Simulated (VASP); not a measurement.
Here is a VASP 6.6.1 calculation.

INCAR

```
  AGGAC = 1.0
  AGGAX = 1.0
  ALDAC = 0.0
  ALDAX = 1.0
  ALGO = Normal
  EDIFF = 1E-6
  ENCUT = 500
  GGA = B5
  GGA_COMPAT = False
  ISIF = 2
  ISMEAR = -1
  LASPH = True
  LCHARG = False
  LREAL = False
  LWAVE = False
  NBANDS = 16
  NELM = 120
  PREC = Accurate
  SIGMA = 0.05
```

KPOINTS

```
k-points
0
Gamma
  7 7 7
```

The input POSCAR:

```
TaTe
1.0
    3.6169455900      0.0000000000      0.0000000000
    0.0000000000      3.6169455900      0.0000000000
    0.0000000000      0.0000000000      3.6169455900
Ta Te
1 1
Direct
    0.0000000000      0.0000000000      0.0000000000
    0.5000000000      0.5000000000      0.5000000000
```

Potentials or basis: VASP PAW PBE potentials, release 64 (Ta_pv, Te).

Launch:

```sh
$ cat potpaw_PBE.64/Ta_pv/POTCAR potpaw_PBE.64/Te/POTCAR > POTCAR
$ mpirun -np 1 vasp_std > vasp.out
```

Problem. What does it give for the pressure?

Solution. -9.5 GPa.

Problem. Estimate the band gap on the k mesh.

Solution. Zero (an odd number of electrons rules out a gap without spin polarisation).

Caveat: the cell stands under tension; the PAW data sets were made with another functional, which shifts forces and pressure a little; spin-orbit coupling is left out, which moves the levels of the heavy elements; an odd number of electrons without spin polarisation forces a metal; a magnetic or distorted state may lie lower.

Time and hardware: the BLYP single point behind this (2 atoms in its input) took 15 s (wall time) on one MPI rank of Intel Xeon (Emerald Rapids). The host was shared, so the time is rough.
